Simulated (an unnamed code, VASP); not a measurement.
# One calculation of TiSi2, two programs

INCAR

```
ALGO = Normal
EDIFF = 1E-6
ENCUT = 520
GGA = PS
ISIF = 2
ISMEAR = 0
LASPH = True
LCHARG = True
LELF = True
LREAL = False
LVHAR = True
LWAVE = False
NBANDS = 17
NELM = 80
PREC = Accurate
SIGMA = 0.15
```

Contents of KPOINTS:

```
k-points
0
Gamma
  18 18 18
```

Contents of POSCAR:

```
TiSi2
1.0
   -1.4670366439      1.6941809679      4.1669871775
    1.4670366439     -1.6941809679      4.1669871775
    1.4670366439      1.6941809679     -4.1669871775
Ti Si
1 2
Direct
    0.0000000000      0.0000000000      0.0000000000
    0.3483862536      0.3483862536      0.0000000000
    0.6516137464      0.6516137464      0.0000000000
```

Input for the unnamed code:

```yaml
crystal:
  lattice:
    - [-1.4670366439, 1.6941809679, 4.1669871775]
    - [1.4670366439, -1.6941809679, 4.1669871775]
    - [1.4670366439, 1.6941809679, -4.1669871775]
  atoms:
    - { symbol: Ti, position: [0.0, 0.0, 0.0] }
    - { symbol: Si, position: [0.3483862536, 0.3483862536, 0.0] }
    - { symbol: Si, position: [0.6516137464, 0.6516137464, 0.0] }
basis:
  ecutwfc: 520.0
kpoints:
  mp_grid: { grid: [18, 18, 18] }
hamiltonian:
  xc: pbesol
  pseudopotentials: { kind: paw, paw: { folder: soft_1 } }
scf:
  occupations: { method: gaussian, width: 0.15 }
output:
  forces: true
  stress: true
  eigenvalues: true
```

Alike in both runs: task single point; functional PBEsol; k mesh 18 × 18 × 18; occupations gaussian, width 0.15 eV; no spin polarisation.

```csv
,VASP,unnamed code
version,VASP 6.6.1,unnamed code
potentials or method,"VASP PAW PBE potentials, release 64 (Ti_sv, Si)","scalar-relativistic, plane waves, PAW"
plane-wave cutoff (eV),520,520
valence electrons in the cell,20,20
```

|  | VASP | unnamed code | unnamed code less VASP |
| --- | --- | --- | --- |
| gap on the k mesh at the Fermi level (eV) | none | none | - |
| pressure (GPa) | 3.9 | 3.8 | -0.12 |
| traceless stress, the component that is largest in VASP (GPa) | 3.05 | 3.04 | -0.012 |
| rms of the force components (eV/Å) | 0.723 | 0.719 | -0.0035 |

VASP's potentials were made for PBE, not for PBEsol, and the unnamed code warns of the same on its side. Atom by atom the forces differ by 0.003 eV/Å (rms over components). A gap of «none» marks a metal or a gap that the smearing closes.

How long it took:

|  | unnamed code | VASP |
| --- | --- | --- |
| wall time | 41 s | not given |
| run on | 2 threads | 1 core |
| processor | Arm Neoverse N1 | Intel Xeon 6975P-C (Granite Rapids) |
| launch command | `dft run input.yaml --threads 2 --pin off --max-ram 4096MiB --backend cpu --events-out ev --progress --plain --runs-dir out` | `mpirun -np 1 vasp_std > vasp.out` |

Each run was timed once on a shared host, so it is rough. A run may also have computed things that aren't shown. The unnamed code was a development build. These times show the scale of the cost.
